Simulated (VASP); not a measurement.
# TaO2 in VASP: a series of runs

The runs below take TaO2 through single point, with PBE+D3(BJ).

Program: VASP 6.6.1. These are calculated values, not measurements. Logs are shortened: lines on timing, memory, paths and dates and some standing lists are left out, and cuts for length are marked.

## (1) The cell of the first run

The cell holds a slab with vacuum, 3 atoms: a = 3.025 Å, b = 3.025 Å, c = 32.000 Å, α = 90.00°, β = 90.00°, γ = 120.00°.

## (2) Single point, PBE+D3(BJ)

INCAR reads:

```
ALGO = Normal
DIPOL = 0.5 0.5 0.500
EDIFF = 1E-6
ENCUT = 520
GGA = PE
GGA_COMPAT = F
IDIPOL = 3
ISIF = 2
ISMEAR = 0
IVDW = 12
LASPH = T
LCHARG = F
LDIPOL = T
LREAL = F
LWAVE = F
NBANDS = 18
NELM = 120
NELMDL = -8
PREC = Accurate
SIGMA = 0.1
```

KPOINTS reads:

```
k-points
0
Gamma
  18 18 1
```

POSCAR reads:

```
TaO2
1.0
    3.0250000000      0.0000000000      0.0000000000
   -1.5125000000      2.6197268464      0.0000000000
    0.0000000000      0.0000000000     32.0000000000
Ta O
1 2
Direct
    0.0000000000      0.0000000000      0.5000000000
    0.3333333333      0.6666666667      0.5340781250
    0.3333333333      0.6666666667      0.4659218750
```

Potentials or basis: VASP PAW PBE potentials, release 64 (Ta_pv, O).

Run with:

```
$ cat potpaw_PBE.64/Ta_pv/POTCAR potpaw_PBE.64/O/POTCAR > POTCAR
$ mpirun -np 1 vasp_std > vasp.out
```

OUTCAR:

```text
EDIFF = 1E-6
   ENCUT = 520
   GGA = PE
   ISIF = 2
   ISMEAR = 0
   IVDW = 12
   LASPH = T
   LREAL = F
   NELM = 120
   NELMDL = -8
   PREC = Accurate
 IVDW          = 12

 ion  position               nearest neighbor table
   1  0.000  0.000  0.500-   2 2.06   3 2.06   2 2.06   3 2.06   2 2.06   3 2.06
   2  0.333  0.667  0.534-   1 2.06   1 2.06   1 2.06
   3  0.333  0.667  0.466-   1 2.06   1 2.06   1 2.06

  LATTYP: Found a hexagonal cell.
 ALAT       =     3.0250000000
 C/A-ratio  =    10.5785123967

  Lattice vectors:

 A1 = (   3.0250000000,   0.0000000000,   0.0000000000)
 A2 = (  -1.5125000000,   2.6197268464,   0.0000000000)
 A3 = (   0.0000000000,   0.0000000000,  32.0000000000)

Analysis of symmetry for initial positions (statically):
=====================================================================
 Subroutine PRICEL returns:
 Original cell was already a primitive cell.

 Routine SETGRP: Setting up the symmetry group for a
 hexagonal supercell.

 Subroutine GETGRP returns: Found 12 space group operations
 (whereof 12 operations were pure point group operations)
 out of a pool of 24 trial point group operations.

The static configuration has the point symmetry D_3h.

Analysis of symmetry for dynamics (positions and initial velocities):
=====================================================================
 Subroutine PRICEL returns:
 Original cell was already a primitive cell.

 Routine SETGRP: Setting up the symmetry group for a
 hexagonal supercell.

 Subroutine GETGRP returns: Found 12 space group operations
 (whereof 12 operations were pure point group operations)
 out of a pool of 24 trial point group operations.

The dynamic configuration has the point symmetry D_3h.

 Subroutine INISYM returns: Found 12 space group operations
 (whereof 12 operations are pure point group operations),
 and found     1 'primitive' translations

----------------------------------------------------------------------------------------

                                     Primitive cell

  volume of cell :     253.5896

  direct lattice vectors                    reciprocal lattice vectors
     3.025000000  0.000000000  0.000000000     0.330578512  0.190859593  0.000000000
    -1.512500000  2.619726846  0.000000000     0.000000000  0.381719186  0.000000000
     0.000000000  0.000000000 32.000000000     0.000000000  0.000000000  0.031250000

  length of vectors
     3.025000000  3.025000000 32.000000000     0.381719186  0.381719186  0.031250000

  position of ions in fractional coordinates (direct lattice)
     0.000000000  0.000000000  0.500000000
     0.333333333  0.666666667  0.534078125
     0.333333333  0.666666667  0.465921875

  ion indices of the primitive-cell ions
   primitive index   ion index
                 1           1
                 2           2
                 3           3

----------------------------------------------------------------------------------------

 KPOINTS: k-points

Automatic generation of k-mesh.
 Grid dimensions read from file:
 generate k-points for:   18   18    1

 Generating k-lattice:

  Cartesian coordinates                     Fractional coordinates (reciprocal lattice)
     0.018365473  0.010603311  0.000000000     0.055555556  0.000000000  0.000000000
     0.000000000  0.021206621  0.000000000     0.000000000  0.055555556  0.000000000
     0.000000000  0.000000000  0.031250000     0.000000000  0.000000000  1.000000000

  Length of vectors
     0.021206621  0.021206621  0.031250000

  Shift w.r.t. Gamma in fractional coordinates (k-lattice)
     0.000000000  0.000000000  0.000000000

 Subroutine IBZKPT returns following result:
 ===========================================

 Found     37 irreducible k-points:

 Following reciprocal coordinates:
            Coordinates               Weight
  0.000000  0.000000  0.000000      1.000000
  0.055556  0.000000  0.000000      6.000000
  0.111111  0.000000  0.000000      6.000000
  0.166667 -0.000000  0.000000      6.000000
  0.222222 -0.000000  0.000000      6.000000
  0.277778  0.000000  0.000000      6.000000
[... 16 lines left out ...]
  0.333333  0.111111  0.000000     12.000000
  0.388889  0.111111  0.000000     12.000000
 [... further k-points ...]
   k-points           NKPTS =     37   k-points in BZ     NKDIM =     37   number of bands    NBANDS=     18
   number of dos      NEDOS =    301   number of ions     NIONS =      3
   total plane-waves  NPLWV = 138240
   dimension x,y,z NGX =    24 NGY =   24 NGZ =  240
   dimension x,y,z NGXF=    48 NGYF=   48 NGZF=  480
   ions per type =               1   2
   NGX,Y,Z   is equivalent  to a cutoff of  13.19, 13.19, 12.47 a.u.
   NGXF,Y,Z  is equivalent  to a cutoff of  26.38, 26.38, 24.94 a.u.
 SYSTEM =  unknown system
   PREC   = accura    normal or accurate (medium, high low for compatibility)
   ISTART =      0    job   : 0-new  1-cont  2-samecut
   ICHARG =      2    charge: 1-file 2-atom 10-const
   ISPIN  =      1    spin polarized calculation?
   LNONCOLLINEAR =      F non collinear calculations
   LSORBIT =      F    spin-orbit coupling
   LASPH  =      T    aspherical Exc in radial PAW
   ENCUT  =  520.0 eV  38.22 Ry    6.18 a.u.   5.62  5.62 59.50*2*pi/ulx,y,z
   NELM   =    120;   NELMIN=  2; NELMDL= -8     # of ELM steps
   EDIFF  = 0.1E-05   stopping-criterion for ELM
   LREAL  =      F    real-space projection
   EDIFFG = 0.1E-04   stopping-criterion for IOM
   NSW    =      0    number of steps for IOM
   IBRION =     -1    ionic relax: 0-MD 1-quasi-New 2-CG
   NFREE  =      0    steps in history (QN), initial steepest desc. (CG)
   ISIF   =      2    stress and relaxation
   ISYM   =      2    0-nonsym 1-usesym 2-fastsym
   POTIM  = 0.5000    time-step for ionic-motion
   TEBEG  =    0.0;   TEEND  =   0.0 temperature during run
   PSTRESS=    0.0 pullay stress
   NELECT =      23.0000    total number of electrons
   NUPDOWN=      -1.0000    fix difference up-down
   EMIN   =  10.00;   EMAX   =-10.00  energy-range for DOS
   EFERMI =   0.00;   METHOD = LEGACY
   ISMEAR =     0;   SIGMA  =   0.10  broadening in eV -4-tet -1-fermi 0-gaus
   EFERMI_NEDOS =   21; number of points for ismear=-14 and -15
   IALGO  =     38    algorithm
   IMIX   =      4    mixing-type and parameters
     AMIX     =   0.40;   BMIX     =  1.00
     AMIX_MAG =   1.60;   BMIX_MAG =  1.00
  volume/ion in A,a.u.               =      84.53       570.44
  Fermi-wavevector in a.u.,A,eV,Ry     =   0.735541  1.389971  7.361035  0.541021
  Thomas-Fermi vector in A             =   1.828763
   LORBIT       =      0    0 simple, 1 ext, 2 COOP (PROOUT), +10 PAW based schemes
   GGA     = PE    functional components
   LHFCALC =     F    Hartree Fock is set to
   AEXX    =    0.0000 exact exchange contribution
   IVDW    =    12    specifies the selected vdW correction
   LEPSILON=     F    determine dielectric tensor
   LRPA    =     F    only Hartree local field effects (RPA)
 non-spin polarized calculation
 Gauss-broadening in eV      SIGMA  =   0.10
  energy-cutoff  :      520.00
  volume of cell :      253.59
 maximum number of plane-waves:      6891
 NGX is ok and might be reduce to    24
   NGX = 11   NGY = 11   NGZ =119

 dipolmoment           0.000000      0.000000      0.000000 electrons x Angstroem

 number of electron      23.0000007 magnetization

 dipolmoment           0.000000      0.000000     -0.000000 electrons x Angstroem

 Free energy of the ion-electron system (eV)
  ---------------------------------------------------
  ext. energy  EPLUGINS =         0.00000000
  ---------------------------------------------------
  free energy    TOTEN  =       -28.39938105 eV

  energy without entropy =      -28.38918323  energy(sigma->0) =      -28.39428214

 E-fermi :  -4.8547     XC(G=0):  -1.9234

 val. band max:       -4.8889625807   @ k =   0.3333   0.0556   0.0000
 cond. band min:      -4.8519703802   @ k =   0.3889   0.0556   0.0000
 fundamental gap:      0.0369922004
 Fermi energy:        -4.8546624033

 k-point     1 :       0.0000    0.0000    0.0000
  band No.  band energies     occupation
      1     -40.3641      2.00000
      2     -39.8113      2.00000
      3     -39.8113      2.00000
      4     -25.3004      2.00000
      5     -22.7211      2.00000
      6     -11.7538      2.00000
[... 10 lines left out ...]
     17      -0.5989      0.00000
     18       0.9931      0.00000

 k-point     2 :       0.0556    0.0000    0.0000
  band No.  band energies     occupation
      1     -40.3580      2.00000
      2     -39.8418      2.00000
      3     -39.8171      2.00000
      4     -25.2549      2.00000
      5     -22.7401      2.00000
      6     -11.7025      2.00000
[... 10 lines left out ...]
     17      -0.4864      0.00000
     18       1.0914      0.00000

 k-point     3 :       0.1111    0.0000    0.0000
  band No.  band energies     occupation
      1     -40.3404      2.00000
      2     -39.9287      2.00000
      3     -39.8339      2.00000
      4     -25.1261      2.00000
      5     -22.7947      2.00000
      6     -11.5687      2.00000
[... 10 lines left out ...]
     17      -0.2689      0.00000
     18       1.3403      0.00000

 k-point     4 :       0.1667   -0.0000    0.0000
  band No.  band energies     occupation
      1     -40.3133      2.00000
      2     -40.0590      2.00000
      3     -39.8596      2.00000
      4     -24.9340      2.00000
      5     -22.8781      2.00000
      6     -11.4985      2.00000
[... 375 lines left out ...]
      4     -24.2072      2.00000
      5     -23.2117      2.00000
      6     -11.7942      2.00000
[... 10 lines left out ...]
     17       2.9930      0.00000
     18       3.5569      0.00000

 k-point    23 :       0.3333    0.1111    0.0000
  band No.  band energies     occupation
      1     -40.6200      2.00000
      2     -40.1744      2.00000
      3     -40.0408      2.00000
      4     -24.0548      2.00000
      5     -23.2872      2.00000
      6     -11.7833      2.00000
[... 10 lines left out ...]
     17       4.0088      0.00000
     18       4.2913      0.00000

 k-point    24 :       0.3889    0.1111    0.0000
  band No.  band energies     occupation
      1     -40.6849      2.00000
      2     -40.1572      2.00000
      3     -40.0622      2.00000
      4     -23.9585      2.00000
      5     -23.3363      2.00000
      6     -11.7407      2.00000
[... 10 lines left out ...]
     17       5.0195      0.00000
     18       5.0497      0.00000

 [... further k-points ...]

------------------------ aborting loop because EDIFF is reached ----------------------------------------

 vacuum level on the upper side and lower side of the slab       (xc-potential included)        -0.023        -0.023

 Edisp (eV)   -0.41089

 E8    (eV) :    -0.1855

  FORCE on cell =-STRESS in cart. coord.  units (eV):
  Direction    XX          YY          ZZ          XY          YZ          ZX
  --------------------------------------------------------------------------------------
  -------------------------------------------------------------------------------------
  Total      -0.92182    -0.92182     5.75555     0.00000     0.00000     0.00000
  in kB      -5.82404    -5.82404    36.36354     0.00000     0.00000     0.00000
  external pressure =        8.24 kB  Pullay stress =        0.00 kB

 VOLUME and BASIS-vectors are now :
 -----------------------------------------------------------------------------
  energy-cutoff  :      520.00
  volume of cell :      253.59
      direct lattice vectors                 reciprocal lattice vectors
     3.025000000  0.000000000  0.000000000     0.330578512  0.190859593  0.000000000
    -1.512500000  2.619726846  0.000000000     0.000000000  0.381719186  0.000000000
     0.000000000  0.000000000 32.000000000     0.000000000  0.000000000  0.031250000

 POSITION                                       TOTAL-FORCE (eV/Angst)
 -----------------------------------------------------------------------------------
      0.00000      0.00000     16.00000         0.000000     -0.000000     -0.000000
     -0.00000      1.74648     17.09050        -0.000000      0.000000      2.664449
     -0.00000      1.74648     14.90950        -0.000000      0.000000     -2.664449
 -----------------------------------------------------------------------------------
    total drift:                                0.000000     -0.000000     -0.000000

  FREE ENERGIE OF THE ION-ELECTRON SYSTEM (eV)
  ---------------------------------------------------
  free  energy   TOTEN  =       -28.8102757497 eV

  energy  without entropy=      -28.8000779294  energy(sigma->0) =      -28.80517684

 vacuum level on the upper side and lower side of the slab         1.488         1.488
```

It took 6.5 min on 1 thread of Intel Xeon 8259CL, shared host; peak memory 0.48 GiB.

Results:

* Free energy: -28.8103 eV
* Largest force: 2.664 eV/Å
* Band gap on the k mesh: zero (an odd number of electrons rules out a gap without spin polarisation)
* Dispersion energy per atom: -0.137 eV

Forces in eV/Å, atoms in the order of the input:
```
Ta   0.000  0.000  0.000
O    0.000  0.000  2.664
O    0.000  0.000 -2.664
```

Levels at points of the mesh, in eV from the Fermi level:
```
           k point  band 8  band 9  band 10  band 11  band 12  band 13  band 14  band 15
(0.00, 0.00, 0.00)   -5.81   -4.15    -4.15    -2.04     1.92     3.06     4.23     4.23
(0.50, 0.00, 0.00)   -5.23   -5.20    -3.91    -1.87     0.18     3.58     4.80     4.82
```

Caveat: spin-orbit coupling is left out, which moves the levels of the heavy elements; an odd number of electrons without spin polarisation forces a metal; a magnetic or distorted state may lie lower.

## (3) Single point, PBE+D3(BJ)

INCAR reads:

```
ALGO = Normal ; DIPOL = 0.5 0.5 0.500
EDIFF = 1E-6 ; ENCUT = 520
GGA = PE ; GGA_COMPAT = False
IDIPOL = 3 ; ISIF = 2
ISMEAR = 0 ; IVDW = 12
LASPH = True ; LCHARG = False
LDIPOL = True ; LREAL = False
LWAVE = False ; NBANDS = 18
NELM = 120 ; NELMDL = -8
PREC = Accurate ; SIGMA = 0.1
```

KPOINTS is that of step 2.

POSCAR reads:

```
TaO2
1.0
    3.0250000000      0.0000000000      0.0000000000
   -1.5125000000      2.6197268464      0.0000000000
    0.0000000000      0.0000000000     32.0000000000
Ta O
1 2
Direct
    0.0000000000      0.0000000000      0.5000000000
    0.3333333333      0.6666666667      0.5360000000
    0.3333333333      0.6666666667      0.4640000000
```

Potentials or basis: VASP PAW PBE potentials, release 64 (Ta_pv, O).

Run with:

```
$ cat potpaw_PBE.64/Ta_pv/POTCAR potpaw_PBE.64/O/POTCAR > POTCAR
$ mpirun -np 1 vasp_std > vasp.out
```

Run time: 6.8 min. Hardware: 1 thread of Intel Xeon 8259CL, shared host; peak memory 0.48 GiB.

Results (log left out):

```yaml
Free_energy: -29.0051 eV
Largest_force: 0.587 eV/Å
Band_gap_on_the_k_mesh: zero (an odd number of electrons rules out a gap without spin polarisation)
Dispersion_energy_per_atom: -0.136 eV
```

Forces in eV/Å, atoms in the order of the input:
```
Ta   0.000  0.000  0.000
O    0.000  0.000  0.587
O    0.000  0.000 -0.587
```

Levels at points of the mesh, in eV from the Fermi level:
| k point | band 9 | band 10 | band 11 | band 12 | band 13 | band 14 |
| --- | --- | --- | --- | --- | --- | --- |
| (0.00, 0.00, 0.00) | -3.77 | -3.77 | -2.10 | 1.87 | 3.08 | 3.88 |
| (0.50, 0.00, 0.00) | -4.88 | -3.50 | -2.00 | 0.19 | 3.88 | 4.73 |

Caveat: spin-orbit coupling is left out, which moves the levels of the heavy elements; an odd number of electrons without spin polarisation forces a metal; a magnetic or distorted state may lie lower.

## (4) Single point, PBE+D3(BJ)

INCAR reads:

```
  PREC = Accurate
  ENCUT = 520
  EDIFF = 1E-6
  ISMEAR = 0
  SIGMA = 0.1
  LREAL = False
  LASPH = True
  NELM = 120
  ALGO = Normal
  ISIF = 2
  LWAVE = False
  LCHARG = True
  LDIPOL = True
  IDIPOL = 3
  DIPOL = 0.5 0.5 0.500
  GGA = PE
  IVDW = 12
  LELF = True
  LVHAR = True
  LVACPOTAV = True
  NBANDS = 18
  GGA_COMPAT = False
  NELMDL = -8
```

KPOINTS reads:

```
Automatic mesh
0
Gamma
  18 18 1
```

POSCAR reads:

```
TaO2
1.0
    3.0250000000      0.0000000000      0.0000000000
   -1.5125000000      2.6197268464      0.0000000000
    0.0000000000      0.0000000000     32.0000000000
Ta O
1 2
Direct
    0.0000000000      0.0000000000      0.5000000000
    0.3333333333      0.6666666667      0.5379218750
    0.3333333333      0.6666666667      0.4620781250
```

Run with:

```
$ cat potpaw_PBE.64/Ta_pv/POTCAR potpaw_PBE.64/O/POTCAR > POTCAR
$ mpirun -np 1 vasp_std > vasp.out
```

Run time: 7.4 min. Hardware: 1 thread of Intel Xeon 8259CL, shared host; peak memory 0.46 GiB.

It converged, with:

* Free energy: -28.9734 eV
* Largest force: 1.025 eV/Å
* Band gap on the k mesh: zero (an odd number of electrons rules out a gap without spin polarisation)
* Dispersion energy per atom: -0.135 eV
* Work function of the upper face: 6.96 eV
* Work function of the lower face: 6.96 eV

Forces on the atoms (eV/Å):
```
Ta   0.000  0.000  0.000
O    0.000  0.000 -1.025
O    0.000  0.000  1.025
```

Levels at points of the mesh, in eV from the Fermi level:
| k point | band 7 | band 8 | band 9 | band 10 | band 11 | band 12 | band 13 | band 14 | band 15 | band 16 |
| --- | --- | --- | --- | --- | --- | --- | --- | --- | --- | --- |
| (0.00, 0.00, 0.00) | -4.63 | -4.63 | -3.37 | -3.37 | -2.09 | 1.72 | 3.14 | 3.54 | 3.54 | 4.27 |
| (0.50, 0.00, 0.00) | -4.83 | -4.61 | -4.59 | -3.11 | -2.06 | 0.17 | 4.13 | 4.66 | 4.96 | 6.33 |

Caveat: spin-orbit coupling is left out, which moves the levels of the heavy elements; an odd number of electrons without spin polarisation forces a metal; a magnetic or distorted state may lie lower.

## (5) Overview

| cell | gap on the mesh (eV) | largest force (eV/Å) |
| --- | --- | --- |
| as given, atomic positions A | none | 2.66 |
| as given, atomic positions B | none | 0.59 |
| as given, atomic positions C | none | 1.03 |

Alike in all rows: task single point; level PBE+D3(BJ); potentials or basis VASP PAW PBE potentials, release 64 (Ta_pv, O); no spin polarisation; k mesh 18 × 18 × 1; cutoff (eV) 520; smearing gaussian 0.1 eV.

Caveats: spin-orbit coupling is left out, which moves the levels of the heavy elements; an odd number of electrons without spin polarisation forces a metal; a magnetic or distorted state may lie lower.

Total energies depend on the potentials used, so only differences within one code and one set of settings carry meaning.
